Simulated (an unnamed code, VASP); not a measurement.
ZnO2: VASP beside the unnamed code

```xyz
12
Lattice="4.8072 0.2999 0.2999 0.2999 4.8072 0.2999 0.2999 0.2999 4.8072" Properties=species:S:1:pos:R:3 pbc="T T T"
Zn    0.2999    2.5535    2.5535
Zn    2.5535    2.5535    0.2999
Zn    2.5535    0.2999    2.5535
Zn    0.0000    0.0000    0.0000
O     2.2831    0.8178    4.5367
O     0.8178    4.5367    2.2831
O     4.5367    2.2831    0.8178
O     3.1764    3.1764    3.1764
O     2.2306    2.2306    2.2306
O     0.8703    3.1239    4.5892
O     4.5892    0.8703    3.1239
O     3.1239    4.5892    0.8703
```

Alike in both runs: task single point; functional PBEsol; k mesh 6 × 6 × 6; occupations gaussian, width 0.05 eV; no spin polarisation.

|  | VASP | unnamed code |
| --- | --- | --- |
| version | VASP 6.6.1 | unnamed code |
| potentials or method | VASP PAW PBE potentials, release 64 (Zn, O), cutoff 600 eV | scalar-relativistic, plane waves, PAW |
| valence electrons in the cell | 96 | 96 |

```csv
,VASP,unnamed code,unnamed code less VASP
gap on the k mesh at the Fermi level (eV),none,none,-
pressure (GPa),12.2,11.0,-1.17
"traceless stress, the component that is largest in VASP (GPa)",-12.07,-11.95,+0.116
rms of the force components (eV/Å),0.940,0.828,-0.1126
```

VASP's potentials were made for PBE, not for PBEsol, and the unnamed code warns of the same on its side. Atom by atom the forces differ by 0.122 eV/Å (rms over components). A gap of «none» marks a metal or a gap that the smearing closes. The functional is the same, so the differences come from potentials, cutoffs and numerics.

Cost of the runs:

- unnamed code: 6.8 s of wall time on 4 threads of an Intel Xeon Platinum 8488C (Sapphire Rapids), started by `dft run input.yaml --threads 4 --pin off --max-ram 8192MiB --backend cpu --events-out ev --progress --plain --runs-dir out`.

Each time is that of a single run on a shared host, so it is rough. A time includes anything else that the run computed. The unnamed code was a development build. These times show the scale of the cost.
